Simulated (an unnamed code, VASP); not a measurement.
**SiC: VASP beside the unnamed code**

File INCAR:

```
SYSTEM = SiC
ALGO = Normal ; EDIFF = 1E-7
EDIFFG = -0.04 ; ENCUT = 600
GGA = PE ; IBRION = 2
ISIF = 3 ; ISMEAR = 0
LASPH = .TRUE. ; LCHARG = .FALSE.
LREAL = .FALSE. ; LWAVE = .FALSE.
NELM = 80 ; NSW = 90
PREC = Accurate ; SIGMA = 0.1
```

Contents of KPOINTS:

```
k-points
0
G
  4 4 6
  0 0 0
```

File POSCAR:

```
SiC
1.0
    5.3655189800      0.0000000000      0.0000000000
    0.0000000000      5.3655189800      0.0000000000
    0.0000000000      0.0000000000      2.8690255600
Si C
4 4
Direct
    0.1032208100      0.3296015700      0.2416469600
    0.8967791900      0.6703984300      0.7416469600
    0.6703984300      0.1032208100      0.9916469600
    0.3296015700      0.8967791900      0.4916469600
    0.3296015700      0.1032208100      0.0083530400
    0.6703984300      0.8967791900      0.5083530400
    0.8967791900      0.3296015700      0.7583530400
    0.1032208100      0.6703984300      0.2583530400
```

Input for the unnamed code:

```yaml
crystal:
  lattice:
    - [5.36551898, 0.0, 0.0]
    - [0.0, 5.36551898, 0.0]
    - [0.0, 0.0, 2.86902556]
  atoms:
    - { symbol: Si, position: [0.10322081, 0.32960157, 0.24164696] }
    - { symbol: Si, position: [0.89677919, 0.67039843, 0.74164696] }
    - { symbol: Si, position: [0.67039843, 0.10322081, 0.99164696] }
    - { symbol: Si, position: [0.32960157, 0.89677919, 0.49164696] }
    - { symbol: C, position: [0.32960157, 0.10322081, 0.00835304] }
    - { symbol: C, position: [0.67039843, 0.89677919, 0.50835304] }
    - { symbol: C, position: [0.89677919, 0.32960157, 0.75835304] }
    - { symbol: C, position: [0.10322081, 0.67039843, 0.25835304] }
basis:
  ecutwfc: 420
kpoints:
  mp_grid: { grid: [4, 4, 6] }
hamiltonian:
  xc: pbe
scf:
  occupations: { method: gaussian, width: 0.1 }
  lower_state_search: "off"
output:
  forces: true
  stress: true
  eigenvalues: true
relax:
  adjacent_minimum: "off"
  f_tol: 0.04
  max_steps: 70
  cell: { stress_tol: 0.4 }
```

Alike in both runs: task relaxation of cell and atoms; functional PBE; k mesh 4 × 4 × 6; occupations gaussian, width 0.1 eV; no spin polarisation.

|  | VASP | unnamed code |
| --- | --- | --- |
| version | VASP 6.6.1 | unnamed code |
| potentials or method | VASP PAW PBE potentials, release 64 (Si, C), cutoff 600 eV | scalar-relativistic, plane waves, PAW |
| valence electrons in the cell | 32 | 32 |

|  | VASP | unnamed code | unnamed code less VASP |
| --- | --- | --- | --- |
| gap on the k mesh at the Fermi level, each at its own relaxed structure (eV) | 0.95 | 0.94 | -0.009 |
| relaxed volume (Å³/atom) | 11.88 | 11.88 | 0.000 |
| relaxed length of the cell vector where the two differ most in proportion (Å) | 3.027 | 3.024 | -0.0029 |

Noted on VASP's run: the volume moved by over 15 %.

Time and hardware:

|  | VASP | unnamed code |
| --- | --- | --- |
| wall time | not given | 40 s |
| run on | 1 core | 1 thread |
| processor | Intel Xeon 8259CL | Arm Neoverse V2 |
| launch command | `mpirun -np 1 vasp_std > vasp.out` | `dft run input.yaml --threads 1 --pin off --max-ram 2560MiB --backend cpu --events-out ev --progress --plain --runs-dir out` |

Each time is that of a single run on a shared host, so it is rough. The unnamed code's time covers its whole relaxation, of 9 steps. The unnamed code was a development build.
